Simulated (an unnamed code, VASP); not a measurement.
# WSe2 in VASP and in the unnamed code

INCAR

```
SYSTEM = WSe2
  PREC = Accurate
  ENCUT = 500
  EDIFF = 1E-7
  ISMEAR = 0
  SIGMA = 0.02
  LREAL = .FALSE.
  LASPH = .TRUE.
  NELM = 120
  ALGO = Normal
  ISIF = 3
  LWAVE = .FALSE.
  LCHARG = .FALSE.
  GGA = PE
  IBRION = 2
  NSW = 100
  EDIFFG = -0.005
  GGA_COMPAT = .FALSE.
  NELMIN = 4
```

KPOINTS

```
regular mesh
0
G
  12 12 2
  0 0 0
```

Contents of POSCAR:

```
WSe2
1.0
    3.3209866959      0.0000000000      0.0000000000
   -1.6604933480      2.8760588443      0.0000000000
    0.0000000000      0.0000000000     15.0438377397
W Se
2 4
Direct
    0.6666666667      0.3333333333      0.7500000000
    0.3333333333      0.6666666667      0.2500000000
    0.3333333333      0.6666666667      0.8615429960
    0.6666666667      0.3333333333      0.3615429960
    0.3333333333      0.6666666667      0.6384570040
    0.6666666667      0.3333333333      0.1384570040
```

Input for the unnamed code:

```yaml
crystal:
  lattice:
    - [3.320986669, 0.0, 0.0]
    - [-1.6604933345, 2.876058821, 0.0]
    - [0.0, 0.0, 15.0438357593]
  atoms:
    - { symbol: W, position: [0.6666666667, 0.3333333333, 0.75] }
    - { symbol: W, position: [0.3333333333, 0.6666666667, 0.25] }
    - { symbol: Se, position: [0.3333333333, 0.6666666667, 0.8615430175] }
    - { symbol: Se, position: [0.6666666667, 0.3333333333, 0.3615430175] }
    - { symbol: Se, position: [0.3333333333, 0.6666666667, 0.6384569825] }
    - { symbol: Se, position: [0.6666666667, 0.3333333333, 0.1384569825] }
basis:
  ecutwfc: 420
kpoints:
  mp_grid: { grid: [12, 12, 2] }
hamiltonian:
  xc: pbe
scf:
  occupations: { method: gaussian, width: 0.02 }
output:
  forces: true
  stress: true
  eigenvalues: true
  write_density: true
  write_potential: true
  elf: true
  volumetric_format: npy
relax:
  adjacent_minimum: "off"
  f_tol: 0.005
  max_steps: 80
  cell: { stress_tol: 0.05 }
```

Alike in both runs: task relaxation of cell and atoms; functional PBE; k mesh 12 × 12 × 2; occupations gaussian, width 0.02 eV; no spin polarisation.

```csv
,VASP,unnamed code
version,VASP 6.6.1,unnamed code
potentials or method,"VASP PAW PBE potentials, release 64 (W_sv, Se)","scalar-relativistic, plane waves, PAW"
plane-wave cutoff (eV),500,420
valence electrons in the cell,52,92
```

VASP gave:

| Property | Result |
| --- | --- |
| gap on the k mesh at the Fermi level, each at its own relaxed structure (eV) | 1.45 |
| relaxed volume (Å³/atom) | 23.99 |
| relaxed length of the cell vector where the two differ most in proportion (Å) | 15.056 |

Question: Which values does the unnamed code return?

Answer: gap on the k mesh at the Fermi level, each at its own relaxed structure (eV): 1.46; relaxed volume (Å³/atom): 23.95; relaxed length of the cell vector where the two differ most in proportion (Å): 15.044.

VASP's potentials hold 52 valence electrons a cell and the unnamed code's 92, so a difference there can come from the potentials and not from the codes.

Neither program's run includes spin-orbit coupling.

How long it took:

- unnamed code: 15 s of wall time on 2 threads of an Arm Neoverse V2, started by `dft run input.yaml --threads 2 --pin off --max-ram 5120MiB --backend cpu --events-out ev --progress --plain --runs-dir out`.

Each run was timed once on a host shared with other jobs, which can slow it. The unnamed code's time covers its whole relaxation, of 2 steps. The unnamed code was a development build.
